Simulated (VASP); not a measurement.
Zn: elastic constants with PBEsol

Crystal: Zn.

```
Zn
1.0
     2.62333    0.00000    0.00000
    -1.31167    2.27187    0.00000
     0.00000    0.00000    4.60710
Zn
2
Direct
  0.33333 0.66667 0.25000
  0.66667 0.33333 0.75000
```

```json
{
 "Program": "VASP 6.6.1",
 "Task": "elastic constants",
 "Functional": "PBEsol",
 "Potentials or basis": "VASP PAW PBE potentials, release 64 (Zn)",
 "Cutoff": "600 eV",
 "k mesh": "20 × 20 × 10",
 "Occupations": "fermi-dirac, width 0.1 eV",
 "Spin": "no spin polarisation",
 "Dipole correction": "no",
 "Ions in elastic constants": "relaxed",
 "Further INCAR settings": "ALGO = Normal; EDIFF = 1e-08; IBRION = 6; POTIM = 0.015; NSW = 1; ISIF = 3"
}
```

```
Voigt bulk modulus            : 105 GPa
Highest phonon frequency at Γ : 183 cm⁻¹
```

Phonon frequencies in cm⁻¹ (negative: imaginary):
| q point | frequencies |
| --- | --- |
| (0.000, 0.000, 0.000) | 0 0 0 87 87 183 |

Elastic tensor in Voigt notation (GPa, in the Cartesian axes of the cell as first typed):
```
208  58  73   0   0   0
 58 208  73   0   0   0
 73  73 123   0   0   0
  0   0   0  46   0   0
  0   0   0   0  46   0
  0   0   0   0   0  75
```

Clamped-ion elastic tensor (GPa):
```
209  58  73   0   0   0
 58 209  73   0   0   0
 73  73 123   0   0   0
  0   0   0  46   0   0
  0   0   0   0  46   0
  0   0   0   0   0  75
```

Wall time 39 min on 4 MPI ranks on Oxide Virtual Turin-like Processor, with other jobs on the host, peak memory 0.94 GiB a rank.

Note on the elastic constants: the cell is under a pressure of 2.4 GPa, the mean of the first three numbers on OUTCAR's first "in kB" line. By convention, VASP's IBRION = 6 tables give the curvature of the energy in logarithmic strain, while the moduli and stability follow from the slopes of stress against strain. In a stressed cell the two differ by the pressure in the nine constants of the upper-left block (C11, C12, …, C33). So 2.4 GPa was added to those nine, and the others, such as C44, are unchanged. That makes C11 208 GPa in place of 206, and the Voigt bulk modulus 105 GPa in place of 103.

Caveat: the cell is under stress, which shifts elastic constants; the PAW data sets were made with another functional, which shifts forces and pressure a little.
